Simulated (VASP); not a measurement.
# Pt in VASP: single point with LDA

Aim: the single point of Pt with LDA.

All numbers are computed with VASP 6.6.1; they aren't measurements. Logs are shortened: lines on timing, memory, paths and dates and some standing lists are left out, and cuts for length are marked.

## (1) The cell of the first run

The cell holds a slab with vacuum, 5 atoms: a = 2.754 Å, b = 2.754 Å, c = 23.790 Å, α = 90.00°, β = 90.00°, γ = 90.00°.

## (2) Single point, LDA

File INCAR:

```
PREC = Accurate
ENCUT = 400
EDIFF = 1E-6
ISMEAR = -1
SIGMA = 0.1
LREAL = False
LASPH = True
NELM = 120
ALGO = Normal
ISIF = 2
LWAVE = False
LCHARG = False
LDIPOL = True
IDIPOL = 3
DIPOL = 0.5 0.5 0.500
NBANDS = 33
GGA_COMPAT = False
NELMDL = -8
```

File KPOINTS:

```
regular mesh
0
Gamma
  13 13 1
```

File POSCAR:

```
Pt
1.0
    2.7543088548      0.0000000000      0.0000000000
    0.0000000000      2.7543088548      0.0000000000
    0.0000000000      0.0000000000     23.7904000000
Pt
5
Direct
    0.0000000000      0.0000000000      0.3389327928
    0.5000000000      0.5000000000      0.4185299866
    0.0000000000      0.0000000000      0.4999999999
    0.5000000000      0.5000000000      0.5814700133
    0.0000000000      0.0000000000      0.6610672075
```

Potentials or basis: VASP PAW LDA potentials, release 64 (Pt).

Started as:

```
$ cat potpaw_LDA.64/Pt/POTCAR > POTCAR
$ mpirun -np 1 vasp_std > vasp.out
```

OUTCAR:

```text
PREC = Accurate
   ENCUT = 400
   EDIFF = 1E-6
   ISMEAR = -1
   LREAL = False
   LASPH = True
   NELM = 120
   ISIF = 2
   NELMDL = -8

 ion  position               nearest neighbor table
   1  0.000  0.000  0.339-   2 2.72   2 2.72   2 2.72   2 2.72
   2  0.500  0.500  0.419-   1 2.72   1 2.72   1 2.72   1 2.72   3 2.75   3 2.75   3 2.75   3 2.75

   3  0.000  0.000  0.500-   2 2.75   2 2.75   2 2.75   2 2.75   4 2.75   4 2.75   4 2.75   4 2.75

   4  0.500  0.500  0.581-   5 2.72   5 2.72   5 2.72   5 2.72   3 2.75   3 2.75   3 2.75   3 2.75

   5  0.000  0.000  0.661-   4 2.72   4 2.72   4 2.72   4 2.72

  LATTYP: Found a simple tetragonal cell.
 ALAT       =     2.7543088548
 C/A-ratio  =     8.6375207917

  Lattice vectors:

 A1 = (   2.7543088548,   0.0000000000,   0.0000000000)
 A2 = (   0.0000000000,   2.7543088548,   0.0000000000)
 A3 = (   0.0000000000,   0.0000000000,  23.7904000000)

Analysis of symmetry for initial positions (statically):
=====================================================================
 Subroutine PRICEL returns:
 Original cell was already a primitive cell.

 Routine SETGRP: Setting up the symmetry group for a
 simple tetragonal supercell.

 Subroutine GETGRP returns: Found 16 space group operations
 (whereof 16 operations were pure point group operations)
 out of a pool of 16 trial point group operations.

The static configuration has the point symmetry D_4h.

Analysis of symmetry for dynamics (positions and initial velocities):
=====================================================================
 Subroutine PRICEL returns:
 Original cell was already a primitive cell.

 Routine SETGRP: Setting up the symmetry group for a
 simple tetragonal supercell.

 Subroutine GETGRP returns: Found 16 space group operations
 (whereof 16 operations were pure point group operations)
 out of a pool of 16 trial point group operations.

The dynamic configuration has the point symmetry D_4h.

 Subroutine INISYM returns: Found 16 space group operations
 (whereof 16 operations are pure point group operations),
 and found     1 'primitive' translations

----------------------------------------------------------------------------------------

                                     Primitive cell

  volume of cell :     180.4791

  direct lattice vectors                    reciprocal lattice vectors
     2.754308855  0.000000000  0.000000000     0.363067489  0.000000000  0.000000000
     0.000000000  2.754308855  0.000000000     0.000000000  0.363067489  0.000000000
     0.000000000  0.000000000 23.790400000     0.000000000  0.000000000  0.042033762

  length of vectors
     2.754308855  2.754308855 23.790400000     0.363067489  0.363067489  0.042033762

  position of ions in fractional coordinates (direct lattice)
     0.000000000  0.000000000  0.338932793
     0.500000000  0.500000000  0.418529987
     0.000000000  0.000000000  0.500000000
     0.500000000  0.500000000  0.581470013
     0.000000000  0.000000000  0.661067207

  ion indices of the primitive-cell ions
   primitive index   ion index
                 1           1
                 2           2
                 3           3
                 4           4
                 5           5

----------------------------------------------------------------------------------------

 KPOINTS: regular mesh

Automatic generation of k-mesh.
 Grid dimensions read from file:
 generate k-points for:   13   13    1

 Generating k-lattice:

  Cartesian coordinates                     Fractional coordinates (reciprocal lattice)
     0.027928268  0.000000000  0.000000000     0.076923077  0.000000000  0.000000000
     0.000000000  0.027928268  0.000000000     0.000000000  0.076923077  0.000000000
     0.000000000  0.000000000  0.042033762     0.000000000  0.000000000  1.000000000

  Length of vectors
     0.027928268  0.027928268  0.042033762

  Shift w.r.t. Gamma in fractional coordinates (k-lattice)
     0.000000000  0.000000000  0.000000000

 Subroutine IBZKPT returns following result:
 ===========================================

 Found     28 irreducible k-points:

 Following reciprocal coordinates:
            Coordinates               Weight
  0.000000  0.000000  0.000000      1.000000
  0.076923  0.000000  0.000000      4.000000
  0.153846  0.000000  0.000000      4.000000
  0.230769  0.000000  0.000000      4.000000
  0.307692  0.000000  0.000000      4.000000
  0.384615  0.000000  0.000000      4.000000
[... 16 lines left out ...]
  0.307692  0.307692  0.000000      4.000000
  0.384615  0.307692  0.000000      8.000000
 [... further k-points ...]
   k-points           NKPTS =     28   k-points in BZ     NKDIM =     28   number of bands    NBANDS=     33
   number of dos      NEDOS =    301   number of ions     NIONS =      5
   total plane-waves  NPLWV =  51840
   dimension x,y,z NGX =    18 NGY =   18 NGZ =  160
   dimension x,y,z NGXF=    36 NGYF=   36 NGZF=  320
   ions per type =               5
   NGX,Y,Z   is equivalent  to a cutoff of  10.86, 10.86, 11.18 a.u.
   NGXF,Y,Z  is equivalent  to a cutoff of  21.73, 21.73, 22.36 a.u.
 SYSTEM =  unknown system
   PREC   = accura    normal or accurate (medium, high low for compatibility)
   ISTART =      0    job   : 0-new  1-cont  2-samecut
   ICHARG =      2    charge: 1-file 2-atom 10-const
   ISPIN  =      1    spin polarized calculation?
   LNONCOLLINEAR =      F non collinear calculations
   LSORBIT =      F    spin-orbit coupling
   LASPH  =      T    aspherical Exc in radial PAW
   ENCUT  =  400.0 eV  29.40 Ry    5.42 a.u.   4.49  4.49 38.80*2*pi/ulx,y,z
   NELM   =    120;   NELMIN=  2; NELMDL= -8     # of ELM steps
   EDIFF  = 0.1E-05   stopping-criterion for ELM
   LREAL  =      F    real-space projection
   EDIFFG = 0.1E-04   stopping-criterion for IOM
   NSW    =      0    number of steps for IOM
   IBRION =     -1    ionic relax: 0-MD 1-quasi-New 2-CG
   NFREE  =      0    steps in history (QN), initial steepest desc. (CG)
   ISIF   =      2    stress and relaxation
   ISYM   =      2    0-nonsym 1-usesym 2-fastsym
   POTIM  = 0.5000    time-step for ionic-motion
   TEBEG  =    0.0;   TEEND  =   0.0 temperature during run
   PSTRESS=    0.0 pullay stress
   NELECT =      50.0000    total number of electrons
   NUPDOWN=      -1.0000    fix difference up-down
   EMIN   =  10.00;   EMAX   =-10.00  energy-range for DOS
   EFERMI =   0.00;   METHOD = LEGACY
   ISMEAR =    -1;   SIGMA  =   0.10  broadening in eV -4-tet -1-fermi 0-gaus
   EFERMI_NEDOS =   21; number of points for ismear=-14 and -15
   IALGO  =     38    algorithm
   IMIX   =      4    mixing-type and parameters
     AMIX     =   0.40;   BMIX     =  1.00
     AMIX_MAG =   1.60;   BMIX_MAG =  1.00
  volume/ion in A,a.u.               =      36.10       243.59
  Fermi-wavevector in a.u.,A,eV,Ry     =   1.067225  2.016762 15.496605  1.138968
  Thomas-Fermi vector in A             =   2.202834
   LORBIT       =      0    0 simple, 1 ext, 2 COOP (PROOUT), +10 PAW based schemes
   GGA     = CA    functional components
   LHFCALC =     F    Hartree Fock is set to
   AEXX    =    0.0000 exact exchange contribution
   IVDW    =     0    specifies the selected vdW correction
   LEPSILON=     F    determine dielectric tensor
   LRPA    =     F    only Hartree local field effects (RPA)
 non-spin polarized calculation
  energy-cutoff  :      400.00
  volume of cell :      180.48
 maximum number of plane-waves:      3328
 NGX is ok and might be reduce to    18

 dipolmoment           0.000000      0.000000      0.000000 electrons x Angstroem

 number of electron      49.9999985 magnetization

 dipolmoment           0.000000      0.000000     -0.000000 electrons x Angstroem

 Free energy of the ion-electron system (eV)
  ---------------------------------------------------
  ext. energy  EPLUGINS =         0.00000000
  ---------------------------------------------------
  free energy    TOTEN  =       -35.37598001 eV

  energy without entropy =      -35.10288766  energy(sigma->0) =      -35.23943383

 E-fermi :   1.1387     XC(G=0):  -6.4899

 val. band max:        1.1327179553   @ k =   0.4615   0.3846   0.0000
 cond. band min:       1.1427771260   @ k =   0.0000   0.0000   0.0000
 fundamental gap:      0.0100591707
 Fermi energy:         1.1386699927

 k-point     1 :       0.0000    0.0000    0.0000
  band No.  band energies     occupation
      1      -8.9584      2.00000
      2      -7.6233      2.00000
      3      -6.2547      2.00000
      4      -5.6845      2.00000
      5      -5.6330      2.00000
      6      -5.4191      2.00000
[... 25 lines left out ...]
     32       6.9125      0.00000
     33       7.2742      0.00000

 k-point     2 :       0.0769    0.0000    0.0000
  band No.  band energies     occupation
      1      -8.8027      2.00000
      2      -7.4878      2.00000
      3      -6.1351      2.00000
      4      -5.5762      2.00000
      5      -5.5232      2.00000
      6      -5.3009      2.00000
[... 25 lines left out ...]
     32       7.0294      0.00000
     33       7.4095      0.00000

 k-point     3 :       0.1538    0.0000    0.0000
  band No.  band energies     occupation
      1      -8.3579      2.00000
      2      -7.1293      2.00000
      3      -5.8770      2.00000
      4      -5.3447      2.00000
      5      -5.1576      2.00000
      6      -5.1086      2.00000
[... 25 lines left out ...]
     32       7.3731      0.00000
     33       7.8193      0.00000

 k-point     4 :       0.2308    0.0000    0.0000
  band No.  band energies     occupation
      1      -7.6946      2.00000
      2      -6.6979      2.00000
      3      -5.6915      2.00000
      4      -5.1288      2.00000
      5      -4.9798      2.00000
      6      -4.5640      2.00000
[... 25 lines left out ...]
     32       7.8215      0.00000
     33       8.2890      0.00000

 k-point     5 :       0.3077    0.0000    0.0000
  band No.  band energies     occupation
      1      -6.9493      2.00000
      2      -6.3907      2.00000
      3      -5.6819      2.00000
      4      -4.9412      2.00000
      5      -4.8737      2.00000
      6      -3.9576      2.00000
[... 604 lines left out ...]
 k-point    22 :       0.4615    0.2308    0.0000
  band No.  band energies     occupation
      1      -5.4035      2.00000
      2      -5.3028      2.00000
      3      -5.0848      2.00000
      4      -4.9980      2.00000
      5      -4.6498      2.00000
      6      -4.1555      2.00000
[... 25 lines left out ...]
     32       6.7780      0.00000
     33       8.5298      0.00000

 k-point    23 :       0.3077    0.3077    0.0000
  band No.  band energies     occupation
      1      -5.6655      2.00000
      2      -4.8909      2.00000
      3      -4.7955      2.00000
      4      -4.7678      2.00000
      5      -4.5944      2.00000
      6      -4.3473      2.00000
[... 25 lines left out ...]
     32       9.2275      0.00000
     33       9.7837      0.00000

 k-point    24 :       0.3846    0.3077    0.0000
  band No.  band energies     occupation
      1      -5.5513      2.00000
      2      -5.1709      2.00000
      3      -5.0753      2.00000
      4      -4.9998      2.00000
      5      -4.5377      2.00000
      6      -4.5047      2.00000
[... 25 lines left out ...]
     32       8.3847      0.00000
     33       9.7977      0.00000

 [... further k-points ...]

------------------------ aborting loop because EDIFF is reached ----------------------------------------

 vacuum level on the upper side and lower side of the slab       (xc-potential included)        -0.215        -0.215

  FORCE on cell =-STRESS in cart. coord.  units (eV):
  Direction    XX          YY          ZZ          XY          YZ          ZX
  --------------------------------------------------------------------------------------
  -------------------------------------------------------------------------------------
  Total       -3.2764292     -3.2764292      0.2783448      0.0000000     -0.0000000     -0.0000000
  in kB      -29.0860235    -29.0860235      2.4709650      0.0000000     -0.0000000     -0.0000000
  external PRESSURE =     -18.5670273 kB  Pullay stress =       0.0000000 kB

 VOLUME and BASIS-vectors are now :
 -----------------------------------------------------------------------------
  energy-cutoff  :      400.00
  volume of cell :      180.48
      direct lattice vectors                 reciprocal lattice vectors
     2.754308855  0.000000000  0.000000000     0.363067489  0.000000000  0.000000000
     0.000000000  2.754308855  0.000000000     0.000000000  0.363067489  0.000000000
     0.000000000  0.000000000 23.790400000     0.000000000  0.000000000  0.042033762

 POSITION                                       TOTAL-FORCE (eV/Angst)
 -----------------------------------------------------------------------------------
      0.00000      0.00000      8.06335        -0.000000      0.000000     -0.044542
      1.37715      1.37715      9.95700         0.000000      0.000000      0.000749
      0.00000      0.00000     11.89520         0.000000      0.000000      0.000000
      1.37715      1.37715     13.83340         0.000000      0.000000     -0.000749
      0.00000      0.00000     15.72705         0.000000     -0.000000      0.044542
 -----------------------------------------------------------------------------------
    total drift:                                0.000000      0.000000     -0.000002

  FREE ENERGIE OF THE ION-ELECTRON SYSTEM (eV)
  ---------------------------------------------------
  free  energy   TOTEN  =       -35.3759800056 eV

  energy  without entropy=      -35.1028876632  energy(sigma->0) =      -35.23943383

 vacuum level on the upper side and lower side of the slab         6.973         6.973
```

Run time: 4.3 min. Hardware: 1 thread of Intel Xeon 8481C, shared host; peak memory 0.23 GiB.

Results:

* Free energy: -35.3760 eV
* Largest force: 0.045 eV/Å
* Band gap on the k mesh: zero (bands 25 and 26 overlap by 1.42 eV)

Forces in eV/Å, atoms in the order of the input:
```
Pt   0.000  0.000 -0.045
Pt   0.000  0.000  0.001
Pt   0.000  0.000  0.000
Pt   0.000  0.000 -0.001
Pt   0.000  0.000  0.045
```

Levels at points of the mesh, in eV from the Fermi level:
```csv
k point,band 21,band 22,band 23,band 24,band 25,band 26,band 27,band 28,band 29,band 30
"(0.00, 0.00, 0.00)",-1.62,-1.20,-0.62,-0.41,-0.41,0.00,0.13,0.33,0.33,0.68
```

Caveat: spin-orbit coupling is left out, which moves the levels of the heavy elements.
